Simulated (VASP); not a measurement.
Runs of VASP 6.6.1 on AgCl. The structure is that of space group Cmcm (No. 63), or close to it. The cells are those of the table. 

```csv
level,cell,k mesh,gap on the mesh (eV),pressure (GPa),largest force (eV/Å)
r2SCAN,"a = 5.918, b = 5.918, c = 3.981 Å, angles 90.0, 90.0, 142.9°, 4 atoms",6 × 6 × 6,0.96,(a),0.03
PBE,"a = 5.860, b = 5.860, c = 3.942 Å, angles 90.0, 90.0, 142.9°, 4 atoms",8 × 8 × 6,0.45,1.6,0.01
r2SCAN,"a = 5.975, b = 5.975, c = 4.019 Å, angles 90.0, 90.0, 142.9°, 4 atoms",6 × 6 × 6,0.97,(b),0.05
r2SCAN,"a = 5.860, b = 5.860, c = 3.942 Å, angles 90.0, 90.0, 142.9°, 4 atoms",8 × 8 × 6,0.96,-0.1,0.01
```

Alike in all rows: task single point; potentials or basis VASP PAW PBE potentials, release 64 (Ag, Cl); no spin polarisation; cutoff (eV) 520; smearing gaussian 0.01 eV.

Problem. Fill in the values left out.

Solution. (a) -1.6; (b) -2.9.

Caveats: the PAW data sets were made with another functional, which shifts forces and pressure a little (at least some runs); semilocal functionals underestimate gaps, and a narrow one can read as zero (at least some runs).

A k mesh can miss the band edges, and the runs leave out spin-orbit coupling on Ag.

Wall-clock times with 4 atoms in the input: PBE single point, 3.2 min; r2SCAN single point (3 runs), 6.9 to 9.5 min each. They ran on one MPI rank of Intel Xeon Platinum 8488C (Sapphire Rapids). Launch command: `mpirun -np 1 vasp_std > vasp.out`. Each time covers all that its run computed. The hosts were shared, so the times are rough.
